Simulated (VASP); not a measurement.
A run of VASP 6.6.1 is set up as follows.

File INCAR:

```
SYSTEM = CdS
  PREC = Accurate
  ENCUT = 500
  EDIFF = 1E-6
  ISMEAR = 0
  SIGMA = 0.01
  LREAL = .False.
  LASPH = .True.
  NELM = 120
  ALGO = Normal
  ISIF = 2
  LWAVE = .False.
  LCHARG = .True.
  GGA = PS
  LELF = .True.
  LVHAR = .True.
  NBANDS = 46
  GGA_COMPAT = .False.
```

KPOINTS

```
Automatic mesh
0
Gamma
  2 4 2
  0 0 0
```

Contents of POSCAR:

```
CdS
1.0
    8.2999996313      0.0000002129      0.0000000000
   -2.0749998157      3.5940051064      0.0000000000
    0.0000000000      0.0000000000      6.7370000000
Cd S
4 4
Direct
    0.1666666667      0.6666666667      0.0000000000
    0.3333333333      0.3333333333      0.5000000000
    0.6666666667      0.6666666667      0.0000000000
    0.8333333333      0.3333333333      0.5000000000
    0.1666666667      0.6666666667      0.3750000000
    0.3333333333      0.3333333333      0.8750000000
    0.6666666667      0.6666666667      0.3750000000
    0.8333333333      0.3333333333      0.8750000000
```

Potentials or basis: VASP PAW PBE potentials, release 64 (Cd, S).

Command:

```bash
$ cat potpaw_PBE.64/Cd/POTCAR potpaw_PBE.64/S/POTCAR > POTCAR
$ mpirun -np 1 vasp_std > vasp.out
```

Question: Estimate the largest force.

Answer: 0.053 eV/Å.

Question: Predict the band gap on the k mesh.

Answer: 1.05 eV.

Forces in eV/Å, atoms in the order of the input:
```
Cd   0.000  0.000 -0.053
Cd   0.000  0.000 -0.053
Cd   0.000  0.000 -0.053
Cd   0.000  0.000 -0.053
S    0.000  0.000  0.053
S    0.000  0.000  0.053
S    0.000  0.000  0.053
S    0.000  0.000  0.053
```

Caveat: the k points lie up to 0.47 Å⁻¹ apart; the PAW data sets were made with another functional, which shifts forces and pressure a little. PBEsol gaps usually lie below the measured ones, often by a third to a half.

Timing: the PBEsol single point behind this (8 atoms in its input) took 2.3 min of wall time on one MPI rank of Intel Xeon Platinum 8259CL (Skylake/Cascade Lake). The host was shared with other jobs, which can slow a run.
